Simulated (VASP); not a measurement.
# BaTiO3 (R3m) in VASP: single point with PBE+D3(BJ)

Aim: the single point of BaTiO3 with PBE+D3(BJ).

Program: VASP 6.6.1. These are calculated values, not measurements. Logs are shortened: lines on timing, memory, paths and dates and some standing lists are left out, and cuts for length are marked.

**1. The cell of the first run**

The structure is trigonal, space group R3m (No. 160). The conventional cell has a = 5.673 Å, b = 5.673 Å, c = 6.983 Å, α = 90.00°, β = 90.00°, γ = 120.00°. Within 3.7 Å of Ba (site symmetry 3m) lie 12 O at 2.77 to 2.92 Å and 8 Ti at 3.40 to 3.58 Å. Within 2.5 Å of Ti (site symmetry 3m) lie 6 O at 1.88 to 2.15 Å. Within 2.5 Å of O (site symmetry m) lie 2 Ti at 1.88 to 2.15 Å.

**2. Single point, PBE+D3(BJ)**

Input file INCAR:

```
SYSTEM = BaTiO3
  PREC = Accurate
  ENCUT = 1340
  EDIFF = 1E-6
  ISMEAR = 0
  SIGMA = 0.02
  LREAL = .FALSE.
  LASPH = .TRUE.
  NELM = 120
  ALGO = Normal
  ISIF = 2
  LWAVE = .FALSE.
  LCHARG = .FALSE.
  GGA = PE
  IVDW = 12
  NBANDS = 28
  GGA_COMPAT = .FALSE.
```

Input file KPOINTS:

```
Automatic mesh
0
G
  6 6 6
  0 0 0
```

Input file POSCAR:

```
BaTiO3
1.0
    2.8366846842      1.6377606660      2.3276591172
   -2.8366846842      1.6377606660      2.3276591172
    0.0000000000     -3.2755213321      2.3276591172
Ba Ti O
1 1 3
Direct
    0.0027532465      0.0027532465      0.0027532465
    0.5153616719      0.5153616719      0.5153616719
    0.4893960006      0.4893960006      0.9817930805
    0.4893960006      0.9817930805      0.4893960006
    0.9817930805      0.4893960006      0.4893960006
```

Potentials or basis: VASP PAW PBE potentials, release 64 (Ba_sv, Ti_sv, O_h).

Run with:

```sh
> cat potpaw_PBE.64/Ba_sv/POTCAR potpaw_PBE.64/Ti_sv/POTCAR potpaw_PBE.64/O_h/POTCAR > POTCAR
> mpirun -np 1 vasp_std > vasp.out
```

OUTCAR:

```text
SYSTEM = BaTiO3
   PREC = Accurate
   ENCUT = 1340
   EDIFF = 1E-6
   ISMEAR = 0
   LREAL = .FALSE.
   LASPH = .TRUE.
   NELM = 120
   ISIF = 2
   GGA = PE
   IVDW = 12
 IVDW          = 12

 ion  position               nearest neighbor table
   1  0.003  0.003  0.003-   3 2.77   4 2.77   5 2.77   3 2.84   3 2.84   5 2.84   4 2.84   4 2.84
                             5 2.84   3 2.92   4 2.92   5 2.92   2 3.40   2 3.45   2 3.45   2 3.45
   2  0.515  0.515  0.515-   4 1.88   5 1.88   3 1.88   4 2.15   5 2.15   3 2.15   1 3.40   1 3.45
                             1 3.45   1 3.45   1 3.51   1 3.51   1 3.51   1 3.58
   3  0.489  0.489  0.982-   2 1.88   2 2.15   1 2.77   1 2.84   1 2.84   1 2.92
   4  0.489  0.982  0.489-   2 1.88   2 2.15   1 2.77   1 2.84   1 2.84   1 2.92
   5  0.982  0.489  0.489-   2 1.88   2 2.15   1 2.77   1 2.84   1 2.84   1 2.92

  LATTYP: Found a trigonal (rhomboedric) cell.
 ALAT       =     4.0183375869
 COS(alpha) =     0.0033118750

  Lattice vectors:

 A1 = (   2.8366846842,   1.6377606660,   2.3276591172)
 A2 = (  -2.8366846842,   1.6377606660,   2.3276591172)
 A3 = (   0.0000000000,  -3.2755213321,   2.3276591172)

Analysis of symmetry for initial positions (statically):
=====================================================================
 Subroutine PRICEL returns:
 Original cell was already a primitive cell.

 Routine SETGRP: Setting up the symmetry group for a
 trigonal (rhombohedral) supercell.

 Subroutine GETGRP returns: Found  6 space group operations
 (whereof  6 operations were pure point group operations)
 out of a pool of 12 trial point group operations.

The static configuration has the point symmetry C_3v.

Analysis of symmetry for dynamics (positions and initial velocities):
=====================================================================
 Subroutine PRICEL returns:
 Original cell was already a primitive cell.

 Routine SETGRP: Setting up the symmetry group for a
 trigonal (rhombohedral) supercell.

 Subroutine GETGRP returns: Found  6 space group operations
 (whereof  6 operations were pure point group operations)
 out of a pool of 12 trial point group operations.

The dynamic configuration has the point symmetry C_3v.

 Subroutine INISYM returns: Found  6 space group operations
 (whereof  6 operations are pure point group operations),
 and found     1 'primitive' translations

----------------------------------------------------------------------------------------

                                     Primitive cell

  volume of cell :      64.8832

  direct lattice vectors                    reciprocal lattice vectors
     2.836684684  1.637760666  2.327659117     0.176262100  0.101764971  0.143205391
    -2.836684684  1.637760666  2.327659117    -0.176262100  0.101764971  0.143205391
     0.000000000 -3.275521332  2.327659117     0.000000000 -0.203529942  0.143205391

  length of vectors
     4.018337587  4.018337587  4.018337587     0.248861852  0.248861852  0.248861852

  position of ions in fractional coordinates (direct lattice)
     0.002753246  0.002753246  0.002753246
     0.515361672  0.515361672  0.515361672
     0.489396001  0.489396001  0.981793080
     0.489396001  0.981793080  0.489396001
     0.981793080  0.489396001  0.489396001

  ion indices of the primitive-cell ions
   primitive index   ion index
                 1           1
                 2           2
                 3           3
                 4           4
                 5           5

----------------------------------------------------------------------------------------

 KPOINTS: Automatic mesh

Automatic generation of k-mesh.
 Grid dimensions read from file:
 generate k-points for:    6    6    6

 Generating k-lattice:

  Cartesian coordinates                     Fractional coordinates (reciprocal lattice)
     0.029377017  0.016960828  0.023867565     0.166666667  0.000000000  0.000000000
    -0.029377017  0.016960828  0.023867565     0.000000000  0.166666667  0.000000000
     0.000000000 -0.033921657  0.023867565     0.000000000  0.000000000  0.166666667

  Length of vectors
     0.041476975  0.041476975  0.041476975

  Shift w.r.t. Gamma in fractional coordinates (k-lattice)
     0.000000000  0.000000000  0.000000000

 Subroutine IBZKPT returns following result:
 ===========================================

 Found     32 irreducible k-points:

 Following reciprocal coordinates:
            Coordinates               Weight
  0.000000  0.000000  0.000000      1.000000
  0.166667  0.000000  0.000000      6.000000
  0.333333  0.000000  0.000000      6.000000
  0.500000  0.000000 -0.000000      3.000000
  0.166667  0.166667  0.000000      6.000000
  0.333333  0.166667  0.000000     12.000000
[... 16 lines left out ...]
  0.500000  0.500000  0.166667      6.000000
 -0.333333  0.500000  0.166667     12.000000
 [... further k-points ...]
   k-points           NKPTS =     32   k-points in BZ     NKDIM =     32   number of bands    NBANDS=     28
   number of dos      NEDOS =    301   number of ions     NIONS =      5
   total plane-waves  NPLWV = 110592
   dimension x,y,z NGX =    48 NGY =   48 NGZ =   48
   dimension x,y,z NGXF=    96 NGYF=   96 NGZF=   96
   ions per type =               1   1   3
   NGX,Y,Z   is equivalent  to a cutoff of  19.86, 19.86, 19.86 a.u.
   NGXF,Y,Z  is equivalent  to a cutoff of  39.72, 39.72, 39.72 a.u.
 SYSTEM =  BaTiO3
   PREC   = accura    normal or accurate (medium, high low for compatibility)
   ISTART =      0    job   : 0-new  1-cont  2-samecut
   ICHARG =      2    charge: 1-file 2-atom 10-const
   ISPIN  =      1    spin polarized calculation?
   LNONCOLLINEAR =      F non collinear calculations
   LSORBIT =      F    spin-orbit coupling
   LASPH  =      T    aspherical Exc in radial PAW
   ENCUT  = 1340.0 eV  98.49 Ry    9.92 a.u.  11.99 11.99 11.99*2*pi/ulx,y,z
   NELM   =    120;   NELMIN=  2; NELMDL= -5     # of ELM steps
   EDIFF  = 0.1E-05   stopping-criterion for ELM
   LREAL  =      F    real-space projection
   EDIFFG = 0.1E-04   stopping-criterion for IOM
   NSW    =      0    number of steps for IOM
   IBRION =     -1    ionic relax: 0-MD 1-quasi-New 2-CG
   NFREE  =      0    steps in history (QN), initial steepest desc. (CG)
   ISIF   =      2    stress and relaxation
   ISYM   =      2    0-nonsym 1-usesym 2-fastsym
   POTIM  = 0.5000    time-step for ionic-motion
   TEBEG  =    0.0;   TEEND  =   0.0 temperature during run
   PSTRESS=    0.0 pullay stress
   NELECT =      40.0000    total number of electrons
   NUPDOWN=      -1.0000    fix difference up-down
   EMIN   =  10.00;   EMAX   =-10.00  energy-range for DOS
   EFERMI =   0.00;   METHOD = LEGACY
   ISMEAR =     0;   SIGMA  =   0.02  broadening in eV -4-tet -1-fermi 0-gaus
   EFERMI_NEDOS =   21; number of points for ismear=-14 and -15
   IALGO  =     38    algorithm
   IMIX   =      4    mixing-type and parameters
     AMIX     =   0.40;   BMIX     =  1.00
     AMIX_MAG =   1.60;   BMIX_MAG =  1.00
  volume/ion in A,a.u.               =      12.98        87.57
  Fermi-wavevector in a.u.,A,eV,Ry     =   1.393320  2.632992 26.413532  1.941340
  Thomas-Fermi vector in A             =   2.516977
   LORBIT       =      0    0 simple, 1 ext, 2 COOP (PROOUT), +10 PAW based schemes
   GGA     = PE    functional components
   LHFCALC =     F    Hartree Fock is set to
   AEXX    =    0.0000 exact exchange contribution
   IVDW    =    12    specifies the selected vdW correction
   LEPSILON=     F    determine dielectric tensor
   LRPA    =     F    only Hartree local field effects (RPA)
 non-spin polarized calculation
 Gauss-broadening in eV      SIGMA  =   0.02
  energy-cutoff  :     1340.00
  volume of cell :       64.88
 maximum number of plane-waves:      7247
   NGX = 23   NGY = 23   NGZ = 23

 number of electron      40.0000001 magnetization

 Free energy of the ion-electron system (eV)
  ---------------------------------------------------
  ext. energy  EPLUGINS =         0.00000000
  ---------------------------------------------------
  free energy    TOTEN  =       -40.04790648 eV

  energy without entropy =      -40.04790648  energy(sigma->0) =      -40.04790648

 E-fermi :   4.1371     XC(G=0): -11.1823

 val. band max:        4.0344337348   @ k =   0.5000   0.5000   0.5000
 cond. band min:       6.4303694631   @ k =   0.0000   0.0000   0.0000
 fundamental gap:      2.3959357283
 Fermi energy:         4.1371460107

 k-point     1 :       0.0000    0.0000    0.0000
  band No.  band energies     occupation
      1     -52.2863      2.00000
      2     -28.5362      2.00000
      3     -28.5362      2.00000
      4     -28.5360      2.00000
      5     -20.7843      2.00000
      6     -12.7629      2.00000
[... 20 lines left out ...]
     27       9.1138      0.00000
     28      11.2870      0.00000

 k-point     2 :       0.1667    0.0000    0.0000
  band No.  band energies     occupation
      1     -52.2861      2.00000
      2     -28.5488      2.00000
      3     -28.5358      2.00000
      4     -28.5356      2.00000
      5     -20.7569      2.00000
      6     -12.7809      2.00000
[... 20 lines left out ...]
     27       9.6315      0.00000
     28      11.9345      0.00000

 k-point     3 :       0.3333    0.0000    0.0000
  band No.  band energies     occupation
      1     -52.2856      2.00000
      2     -28.5739      2.00000
      3     -28.5348      2.00000
      4     -28.5346      2.00000
      5     -20.7010      2.00000
      6     -12.8939      2.00000
[... 20 lines left out ...]
     27      10.8411      0.00000
     28      12.3361      0.00000

 k-point     4 :       0.5000    0.0000   -0.0000
  band No.  band energies     occupation
      1     -52.2853      2.00000
      2     -28.5863      2.00000
      3     -28.5343      2.00000
      4     -28.5341      2.00000
      5     -20.6725      2.00000
      6     -12.9715      2.00000
[... 20 lines left out ...]
     27      11.5914      0.00000
     28      12.2592      0.00000

 k-point     5 :       0.1667    0.1667    0.0000
  band No.  band energies     occupation
      1     -52.2858      2.00000
      2     -28.5484      2.00000
      3     -28.5480      2.00000
      4     -28.5352      2.00000
      5     -20.7321      2.00000
      6     -12.7581      2.00000
[... 20 lines left out ...]
     27      10.1410      0.00000
     28      12.1781      0.00000

 k-point     6 :       0.3333    0.1667    0.0000
  band No.  band energies     occupation
      1     -52.2853      2.00000
      2     -28.5731      2.00000
      3     -28.5471      2.00000
      4     -28.5342      2.00000
      5     -20.6810      2.00000
      6     -12.7983      2.00000
[... 463 lines left out ...]
      5     -20.6222      2.00000
      6     -12.5221      2.00000
[... 20 lines left out ...]
     27      12.1581      0.00000
     28      12.4506      0.00000

 k-point    22 :      -0.1667    0.3333    0.1667
  band No.  band energies     occupation
      1     -52.2851      2.00000
      2     -28.5725      2.00000
      3     -28.5476      2.00000
      4     -28.5454      2.00000
      5     -20.6614      2.00000
      6     -12.6998      2.00000
[... 20 lines left out ...]
     27      11.5054      0.00000
     28      12.4654      0.00000

 k-point    23 :       0.5000    0.5000    0.1667
  band No.  band energies     occupation
      1     -52.2842      2.00000
      2     -28.5825      2.00000
      3     -28.5822      2.00000
      4     -28.5444      2.00000
      5     -20.5849      2.00000
      6     -12.2832      2.00000
[... 20 lines left out ...]
     27      12.5223      0.00000
     28      12.8470      0.00000

 k-point    24 :      -0.3333    0.5000    0.1667
  band No.  band energies     occupation
      1     -52.2844      2.00000
      2     -28.5832      2.00000
      3     -28.5703      2.00000
      4     -28.5449      2.00000
      5     -20.6025      2.00000
      6     -12.4551      2.00000
[... 20 lines left out ...]
     27      12.1713      0.00000
     28      12.6398      0.00000

 [... further k-points ...]

------------------------ aborting loop because EDIFF is reached ----------------------------------------

 Edisp (eV)   -1.30908

 E8    (eV) :    -0.5953

  FORCE on cell =-STRESS in cart. coord.  units (eV):
  Direction    XX          YY          ZZ          XY          YZ          ZX
  --------------------------------------------------------------------------------------
  -------------------------------------------------------------------------------------
  Total       0.62211     0.62211     0.60668     0.00000    -0.00000    -0.00000
  in kB      15.36198    15.36198    14.98099     0.00000    -0.00000    -0.00000
  external pressure =       15.23 kB  Pullay stress =        0.00 kB

 VOLUME and BASIS-vectors are now :
 -----------------------------------------------------------------------------
  energy-cutoff  :     1340.00
  volume of cell :       64.88
      direct lattice vectors                 reciprocal lattice vectors
     2.836684684  1.637760666  2.327659117     0.176262100  0.101764971  0.143205391
    -2.836684684  1.637760666  2.327659117    -0.176262100  0.101764971  0.143205391
     0.000000000 -3.275521332  2.327659117     0.000000000 -0.203529942  0.143205391

 POSITION                                       TOTAL-FORCE (eV/Angst)
 -----------------------------------------------------------------------------------
      0.00000     -0.00000      0.01923         0.000000      0.000000     -0.040483
      0.00000     -0.00000      3.59876         0.000000      0.000000     -0.037671
      0.00000     -1.61286      4.56357         0.000000     -0.011135      0.026051
     -1.39678      0.80643      4.56357        -0.009643      0.005567      0.026051
      1.39678      0.80643      4.56357         0.009643      0.005567      0.026051
 -----------------------------------------------------------------------------------
    total drift:                               -0.000000      0.000000      0.000074

  FREE ENERGIE OF THE ION-ELECTRON SYSTEM (eV)
  ---------------------------------------------------
  free  energy   TOTEN  =       -41.3569913286 eV

  energy  without entropy=      -41.3569913286  energy(sigma->0) =      -41.35699133
```

It took 3.6 min on 1 thread of Intel Xeon Platinum 8259CL at 2.50GHz (Skylake/Cascade Lake), shared host; peak memory 0.49 GiB.

What came out:

```
Free energy                : -41.3570 eV
Pressure                   : 1.5 GPa
Largest force              : 0.040 eV/Å
Band gap on the k mesh     : 2.40 eV (least direct gap 2.82 eV)
Dispersion energy per atom : -0.262 eV
```

Forces in eV/Å, atoms in the order of the input:
```
Ba   0.000  0.000 -0.040
Ti   0.000  0.000 -0.038
O    0.000 -0.011  0.026
O   -0.010  0.006  0.026
O    0.010  0.006  0.026
```

Levels at points of the mesh, in eV from the valence-band top:
```tsv
k point	band 18	band 19	band 20	band 21	band 22	band 23
(0.00, 0.00, 0.00)	-0.56	-0.42	-0.42	2.40	2.40	2.55
(0.50, 0.00, 0.00)	-1.60	-0.97	-0.84	2.57	3.74	3.85
(0.50, 0.50, 0.00)	-0.90	-0.85	-0.09	3.82	3.82	4.15
(0.50, 0.50, 0.50)	-0.02	-0.02	0.00	4.26	4.42	4.42
```

Caveat: spin-orbit coupling is left out, which moves the levels of the heavy elements.
